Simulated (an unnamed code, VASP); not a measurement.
Ge5F: VASP beside the unnamed code

The input INCAR:

```
PREC = Accurate ; ENCUT = 520
EDIFF = 1E-6 ; ISMEAR = 0
SIGMA = 0.1 ; LREAL = F
LASPH = T ; NELM = 80
ALGO = Normal ; ISIF = 2
LWAVE = F ; LCHARG = F
GGA = PE ; NBANDS = 48
```

Contents of KPOINTS:

```
regular mesh
0
Gamma
  4 4 4
```

The input POSCAR:

```
Ge5F
1.0
    0.0000000000      3.7581508300      3.7581508300
    3.7581508300      0.0000000000      3.7581508300
    3.7581508300      3.7581508300      0.0000000000
Ge F
5 1
Direct
    0.7500000000      0.7500000000      0.7500000000
    0.3758891600      0.3758891600      0.8723325100
    0.3758891600      0.8723325100      0.3758891600
    0.3758891600      0.3758891600      0.3758891600
    0.8723325100      0.3758891600      0.3758891600
    0.0000000000      0.0000000000      0.0000000000
```

Input for the unnamed code:

```yaml
crystal:
  lattice:
    - [0.0, 3.75815083, 3.75815083]
    - [3.75815083, 0.0, 3.75815083]
    - [3.75815083, 3.75815083, 0.0]
  atoms:
    - { symbol: Ge, position: [0.75, 0.75, 0.75] }
    - { symbol: Ge, position: [0.37588916, 0.37588916, 0.87233251] }
    - { symbol: Ge, position: [0.37588916, 0.87233251, 0.37588916] }
    - { symbol: Ge, position: [0.37588916, 0.37588916, 0.37588916] }
    - { symbol: Ge, position: [0.87233251, 0.37588916, 0.37588916] }
    - { symbol: F, position: [0.0, 0.0, 0.0] }
basis:
  ecutwfc: 420
kpoints:
  mp_grid: { grid: [4, 4, 4] }
hamiltonian:
  xc: pbe
scf:
  occupations: { method: gaussian, width: 0.1 }
  lower_state_search: "off"
output:
  forces: true
  stress: true
  eigenvalues: true
```

Change from the starting cell: species swapped into the ZrCu5 type (F-43m, No. 216).

Alike in both runs: task single point; functional PBE; k mesh 4 × 4 × 4; occupations gaussian, width 0.1 eV; no spin polarisation.

|  | VASP | unnamed code |
| --- | --- | --- |
| version | VASP 6.6.1 | unnamed code |
| potentials or method | VASP PAW PBE potentials, release 64 (Ge_d, F) | scalar-relativistic, plane waves, PAW |
| plane-wave cutoff (eV) | 520 | 420 |
| valence electrons in the cell | 77 | 77 |

VASP gave:

* gap on the k mesh at the Fermi level (eV): none
* pressure (GPa): 5.0
* rms of the force components (eV/Å): 0.231

Q: What did the unnamed code give for the same quantities?

A: gap on the k mesh at the Fermi level (eV): none; pressure (GPa): 5.1; rms of the force components (eV/Å): 0.229.

Atom by atom the forces differ by 0.002 eV/Å (rms over components). A gap of «none» marks a metal or a gap that the smearing closes.

The k mesh is coarse, so the values compare programs but aren't converged.

Cost of the runs:

|  | VASP | unnamed code |
| --- | --- | --- |
| wall time | not given | 2.3 s |
| run on | 1 core | 1 thread |
| processor | Intel Xeon 6975P-C (Granite Rapids) | Intel Xeon Platinum 8488C (Sapphire Rapids) |
| launch command | `mpirun -np 1 vasp_std > vasp.out` | `dft run input.yaml --threads 1 --pin off --max-ram 2560MiB --backend cpu --events-out ev --progress --plain --runs-dir out` |

Each run was timed once on a host shared with other jobs, which can slow it. A time includes anything else that the run computed. The unnamed code was a development build. These times show the scale of the cost.
